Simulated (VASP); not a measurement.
# SiC (F-43m) in VASP: single point with PBE

Aim: the single point of SiC with PBE.

All numbers are computed with VASP 6.6.1; they aren't measurements. Logs are shortened: lines on timing, memory, paths and dates and some standing lists are left out, and cuts for length are marked.

### Step 1. The cell of the first run

It takes space group F-43m (No. 216, cubic). The conventional cell has a = 4.380 Å, b = 4.380 Å, c = 4.380 Å, α = 90.00°, β = 90.00°, γ = 90.00°. Within 2.5 Å of Si (site symmetry -43m) lie 4 C at 1.90 Å. Within 2.5 Å of C (site symmetry -43m) lie 4 Si at 1.90 Å.

### Step 2. Single point, PBE

INCAR

```
SYSTEM = SiC
ALGO = Normal
EDIFF = 1E-6
ENCUT = 520
GGA = PE
ISIF = 2
ISMEAR = 0
LASPH = .True.
LCHARG = .False.
LREAL = .False.
LWAVE = .False.
NBANDS = 11
NELM = 80
PREC = Accurate
SIGMA = 0.01
```

KPOINTS

```
k-points
0
Gamma
  10 10 10
  0 0 0
```

POSCAR

```
SiC
1.0
    0.0000000000      2.1898629692      2.1898629692
    2.1898629692      0.0000000000      2.1898629692
    2.1898629692      2.1898629692      0.0000000000
Si C
1 1
Direct
    0.7500000000      0.7500000000      0.7500000000
    0.0000000000      0.0000000000      0.0000000000
```

Potentials or basis: VASP PAW PBE potentials, release 64 (Si, C).

On the command line:

```sh
$ cat potpaw_PBE.64/Si/POTCAR potpaw_PBE.64/C/POTCAR > POTCAR
$ mpirun -np 1 vasp_std > vasp.out
```

OUTCAR:

```text
SYSTEM = SiC
   EDIFF = 1E-6
   ENCUT = 520
   GGA = PE
   ISIF = 2
   ISMEAR = 0
   LASPH = .True.
   LREAL = .False.
   NELM = 80
   PREC = Accurate

 ion  position               nearest neighbor table
   1  0.750  0.750  0.750-   2 1.90   2 1.90   2 1.90   2 1.90
   2  0.000  0.000  0.000-   1 1.90   1 1.90   1 1.90   1 1.90

  LATTYP: Found a face centered cubic cell.
 ALAT       =     4.3797259384

  Lattice vectors:

 A1 = (   0.0000000000,   2.1898629692,   2.1898629692)
 A2 = (   2.1898629692,   0.0000000000,   2.1898629692)
 A3 = (   2.1898629692,   2.1898629692,   0.0000000000)

Analysis of symmetry for initial positions (statically):
=====================================================================
 Subroutine PRICEL returns:
 Original cell was already a primitive cell.

 Routine SETGRP: Setting up the symmetry group for a
 face centered cubic supercell.

 Subroutine GETGRP returns: Found 24 space group operations
 (whereof 24 operations were pure point group operations)
 out of a pool of 48 trial point group operations.

The static configuration has the point symmetry T_d .

Analysis of symmetry for dynamics (positions and initial velocities):
=====================================================================
 Subroutine PRICEL returns:
 Original cell was already a primitive cell.

 Routine SETGRP: Setting up the symmetry group for a
 face centered cubic supercell.

 Subroutine GETGRP returns: Found 24 space group operations
 (whereof 24 operations were pure point group operations)
 out of a pool of 48 trial point group operations.

The dynamic configuration has the point symmetry T_d .

 Subroutine INISYM returns: Found 24 space group operations
 (whereof 24 operations are pure point group operations),
 and found     1 'primitive' translations

----------------------------------------------------------------------------------------

                                     Primitive cell

  volume of cell :      21.0030

  direct lattice vectors                    reciprocal lattice vectors
     0.000000000  2.189862969  2.189862969    -0.228324789  0.228324789  0.228324789
     2.189862969  0.000000000  2.189862969     0.228324789 -0.228324789  0.228324789
     2.189862969  2.189862969  0.000000000     0.228324789  0.228324789 -0.228324789

  length of vectors
     3.096933911  3.096933911  3.096933911     0.395470135  0.395470135  0.395470135

  position of ions in fractional coordinates (direct lattice)
     0.750000000  0.750000000  0.750000000
     0.000000000  0.000000000  0.000000000

  ion indices of the primitive-cell ions
   primitive index   ion index
                 1           1
                 2           2

----------------------------------------------------------------------------------------

 KPOINTS: k-points

Automatic generation of k-mesh.
 Grid dimensions read from file:
 generate k-points for:   10   10   10

 Generating k-lattice:

  Cartesian coordinates                     Fractional coordinates (reciprocal lattice)
    -0.022832479  0.022832479  0.022832479     0.100000000  0.000000000  0.000000000
     0.022832479 -0.022832479  0.022832479     0.000000000  0.100000000  0.000000000
     0.022832479  0.022832479 -0.022832479     0.000000000  0.000000000  0.100000000

  Length of vectors
     0.039547013  0.039547013  0.039547013

  Shift w.r.t. Gamma in fractional coordinates (k-lattice)
     0.000000000  0.000000000  0.000000000

 Subroutine IBZKPT returns following result:
 ===========================================

 Found     47 irreducible k-points:

 Following reciprocal coordinates:
            Coordinates               Weight
  0.000000  0.000000  0.000000      1.000000
  0.100000  0.000000  0.000000      8.000000
  0.200000  0.000000  0.000000      8.000000
  0.300000  0.000000  0.000000      8.000000
  0.400000  0.000000  0.000000      8.000000
  0.500000  0.000000  0.000000      4.000000
[... 16 lines left out ...]
  0.300000  0.300000  0.000000      6.000000
  0.400000  0.300000  0.000000     24.000000
 [... further k-points ...]
   k-points           NKPTS =     47   k-points in BZ     NKDIM =     47   number of bands    NBANDS=     11
   number of dos      NEDOS =    301   number of ions     NIONS =      2
   total plane-waves  NPLWV =  13824
   dimension x,y,z NGX =    24 NGY =   24 NGZ =   24
   dimension x,y,z NGXF=    48 NGYF=   48 NGZF=   48
   ions per type =               1   1
   NGX,Y,Z   is equivalent  to a cutoff of  12.88, 12.88, 12.88 a.u.
   NGXF,Y,Z  is equivalent  to a cutoff of  25.77, 25.77, 25.77 a.u.
 SYSTEM =  SiC
   PREC   = accura    normal or accurate (medium, high low for compatibility)
   ISTART =      0    job   : 0-new  1-cont  2-samecut
   ICHARG =      2    charge: 1-file 2-atom 10-const
   ISPIN  =      1    spin polarized calculation?
   LNONCOLLINEAR =      F non collinear calculations
   LSORBIT =      F    spin-orbit coupling
   LASPH  =      T    aspherical Exc in radial PAW
   ENCUT  =  520.0 eV  38.22 Ry    6.18 a.u.   5.76  5.76  5.76*2*pi/ulx,y,z
   NELM   =     80;   NELMIN=  2; NELMDL= -5     # of ELM steps
   EDIFF  = 0.1E-05   stopping-criterion for ELM
   LREAL  =      F    real-space projection
   EDIFFG = 0.1E-04   stopping-criterion for IOM
   NSW    =      0    number of steps for IOM
   IBRION =     -1    ionic relax: 0-MD 1-quasi-New 2-CG
   NFREE  =      0    steps in history (QN), initial steepest desc. (CG)
   ISIF   =      2    stress and relaxation
   ISYM   =      2    0-nonsym 1-usesym 2-fastsym
   POTIM  = 0.5000    time-step for ionic-motion
   TEBEG  =    0.0;   TEEND  =   0.0 temperature during run
   PSTRESS=    0.0 pullay stress
   NELECT =       8.0000    total number of electrons
   NUPDOWN=      -1.0000    fix difference up-down
   EMIN   =  10.00;   EMAX   =-10.00  energy-range for DOS
   EFERMI =   0.00;   METHOD = LEGACY
   ISMEAR =     0;   SIGMA  =   0.01  broadening in eV -4-tet -1-fermi 0-gaus
   EFERMI_NEDOS =   21; number of points for ismear=-14 and -15
   IALGO  =     38    algorithm
   IMIX   =      4    mixing-type and parameters
     AMIX     =   0.40;   BMIX     =  1.00
     AMIX_MAG =   1.60;   BMIX_MAG =  1.00
  volume/ion in A,a.u.               =      10.50        70.87
  Fermi-wavevector in a.u.,A,eV,Ry     =   1.186710  2.242556 19.160817  1.408280
  Thomas-Fermi vector in A             =   2.322877
   LORBIT       =      0    0 simple, 1 ext, 2 COOP (PROOUT), +10 PAW based schemes
   GGA     = PE    functional components
   LHFCALC =     F    Hartree Fock is set to
   AEXX    =    0.0000 exact exchange contribution
   IVDW    =     0    specifies the selected vdW correction
   LEPSILON=     F    determine dielectric tensor
   LRPA    =     F    only Hartree local field effects (RPA)
 non-spin polarized calculation
 Gauss-broadening in eV      SIGMA  =   0.01
  energy-cutoff  :      520.00
  volume of cell :       21.00
 maximum number of plane-waves:       588
   NGX = 11   NGY = 11   NGZ = 11

 number of electron       8.0000001 magnetization

 Free energy of the ion-electron system (eV)
  ---------------------------------------------------
  ext. energy  EPLUGINS =         0.00000000
  ---------------------------------------------------
  free energy    TOTEN  =       -15.06083293 eV

  energy without entropy =      -15.06083293  energy(sigma->0) =      -15.06083293

 E-fermi :   8.0366     XC(G=0): -11.2912

 val. band max:        7.9404610175   @ k =   0.0000   0.0000   0.0000
 cond. band min:       9.3109528111   @ k =   0.5000   0.5000   0.0000
 fundamental gap:      1.3704917936
 Fermi energy:         8.0365984583

 k-point     1 :       0.0000    0.0000    0.0000
  band No.  band energies     occupation
      1      -7.3462      2.00000
      2       7.9405      2.00000
      3       7.9405      2.00000
      4       7.9405      2.00000
      5      13.9996      0.00000
      6      15.1449      0.00000
      7      15.1449      0.00000
      8      15.1449      0.00000
      9      22.3601      0.00000
     10      22.3601      0.00000
     11      24.1904      0.00000

 k-point     2 :       0.1000    0.0000    0.0000
  band No.  band energies     occupation
      1      -7.1532      2.00000
      2       6.9338      2.00000
      3       7.8072      2.00000
      4       7.8072      2.00000
      5      14.2823      0.00000
      6      15.3860      0.00000
      7      15.3860      0.00000
      8      15.4000      0.00000
      9      21.4262      0.00000
     10      21.4262      0.00000
     11      24.0913      0.00000

 k-point     3 :       0.2000    0.0000    0.0000
  band No.  band energies     occupation
      1      -6.5828      2.00000
      2       4.8285      2.00000
      3       7.5014      2.00000
      4       7.5014      2.00000
      5      14.0122      0.00000
      6      15.7484      0.00000
      7      15.7484      0.00000
      8      16.5852      0.00000
      9      20.7662      0.00000
     10      20.7662      0.00000
     11      23.2150      0.00000

 k-point     4 :       0.3000    0.0000    0.0000
  band No.  band energies     occupation
      1      -5.6710      2.00000
      2       2.5384      2.00000
      3       7.1865      2.00000
      4       7.1865      2.00000
      5      13.6038      0.00000
      6      15.6305      0.00000
      7      15.6305      0.00000
      8      17.5770      0.00000
      9      21.5624      0.00000
     10      21.5624      0.00000
     11      22.9280      0.00000
[... 239 lines left out ...]
 k-point    22 :      -0.2000    0.2000    0.0000
  band No.  band energies     occupation
      1      -5.3648      2.00000
      2       3.1632      2.00000
      3       4.7524      2.00000
      4       7.2933      2.00000
      5      14.4259      0.00000
      6      15.8206      0.00000
      7      16.2214      0.00000
      8      16.9768      0.00000
      9      19.4074      0.00000
     10      23.2149      0.00000
     11      26.9256      0.00000

 k-point    23 :       0.3000    0.3000    0.0000
  band No.  band energies     occupation
      1      -5.1016      2.00000
      2       3.5865      2.00000
      3       5.5994      2.00000
      4       5.5994      2.00000
      5      11.0844      0.00000
      6      13.4960      0.00000
      7      19.3288      0.00000
      8      19.3288      0.00000
      9      20.1805      0.00000
     10      24.9165      0.00000
     11      29.4524      0.00000

 k-point    24 :       0.4000    0.3000    0.0000
  band No.  band energies     occupation
      1      -4.2446      2.00000
      2       2.3770      2.00000
      3       4.8191      2.00000
      4       5.3393      2.00000
      5      10.7988      0.00000
      6      13.5029      0.00000
      7      19.4030      0.00000
      8      19.7316      0.00000
      9      21.5348      0.00000
     10      25.8803      0.00000
     11      28.9680      0.00000

 [... further k-points ...]
[... 5 lines left out ...]
  --------------------------------------------------------------------------------------
  -------------------------------------------------------------------------------------
  Total       -0.0061874     -0.0061874     -0.0061874      0.0000000     -0.0000000     -0.0000000
  in kB       -0.4719965     -0.4719965     -0.4719965      0.0000000     -0.0000000     -0.0000000
  external PRESSURE =      -0.4719965 kB  Pullay stress =       0.0000000 kB

 VOLUME and BASIS-vectors are now :
 -----------------------------------------------------------------------------
  energy-cutoff  :      520.00
  volume of cell :       21.00
      direct lattice vectors                 reciprocal lattice vectors
     0.000000000  2.189862969  2.189862969    -0.228324789  0.228324789  0.228324789
     2.189862969  0.000000000  2.189862969     0.228324789 -0.228324789  0.228324789
     2.189862969  2.189862969  0.000000000     0.228324789  0.228324789 -0.228324789

 POSITION                                       TOTAL-FORCE (eV/Angst)
 -----------------------------------------------------------------------------------
      3.28479      3.28479      3.28479         0.000000      0.000000      0.000000
      0.00000      0.00000      0.00000        -0.000000     -0.000000     -0.000000
 -----------------------------------------------------------------------------------
    total drift:                                0.000000      0.000000      0.000000

  FREE ENERGIE OF THE ION-ELECTRON SYSTEM (eV)
  ---------------------------------------------------
  free  energy   TOTEN  =       -15.0608329324 eV

  energy  without entropy=      -15.0608329324  energy(sigma->0) =      -15.06083293
```

It took 13 s on 1 thread of AMD EPYC 7R13, shared host; peak memory 0.11 GiB.

What came out:

| Item | Value |
| --- | --- |
| Free energy | -15.0608 eV |
| Pressure | 0.0 GPa |
| Band gap on the k mesh | 1.37 eV, indirect (least direct gap 4.53 eV) |

A k mesh can miss the band edges. A hybrid or GW would open this gap; PBE tends to underestimate it.
